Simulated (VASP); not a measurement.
A run of VASP 6.6.1:

File INCAR:

```
SYSTEM = NaPaO2
PREC = Accurate
ENCUT = 520
EDIFF = 1E-6
ISMEAR = 0
SIGMA = 0.05
LREAL = .FALSE.
LASPH = .TRUE.
NELM = 150
ALGO = Normal
ISIF = 2
LWAVE = .FALSE.
LCHARG = .FALSE.
ISPIN = 2
MAGMOM = -0.03 0.88 -0.02 -0.02
LORBIT = 11
LMAXMIX = 6
LDAU = .TRUE.
LDAUTYPE = 2
LDAUL = -1 3 -1
LDAUU = 0 3 0
LDAUJ = 0 0 0
LDAUPRINT = 1
GGA = PE
NBANDS = 28
```

Contents of KPOINTS:

```
Automatic mesh
0
G
  6 6 6
  0 0 0
```

Contents of POSCAR:

```
NaPaO2
1.0
    1.8410330702      1.0629209389      8.5882571600
   -1.8410330702      1.0629209389      8.5882571600
    0.0000000000     -2.1258418771      8.5882571600
Na Pa O
1 1 2
Direct
    0.5000000000      0.5000000000      0.5000000000
    0.0000000000      0.0000000000      0.0000000000
    0.2973429125      0.2973429125      0.2973429125
    0.7026570875      0.7026570875      0.7026570875
```

Potentials or basis: VASP PAW PBE potentials, release 64 (Na_pv, Pa, O).

The run is started by

```bash
$ cat potpaw_PBE.64/Na_pv/POTCAR potpaw_PBE.64/Pa/POTCAR potpaw_PBE.64/O/POTCAR > POTCAR
$ mpirun -np 1 vasp_std > vasp.out
```

Hardware: 1 thread of Intel(R) Xeon(R) Platinum 8259CL CPU @ 2.50GHz (Skylake/Cascade Lake) (shared host).

Q: Estimate the wall time of this run.

A: Run time: 25 min on 1 thread of Intel(R) Xeon(R) Platinum 8259CL CPU @ 2.50GHz (Skylake/Cascade Lake), with other jobs on the host, peak memory 0.98 GiB. Counts: scf iterations 19, k points 32.
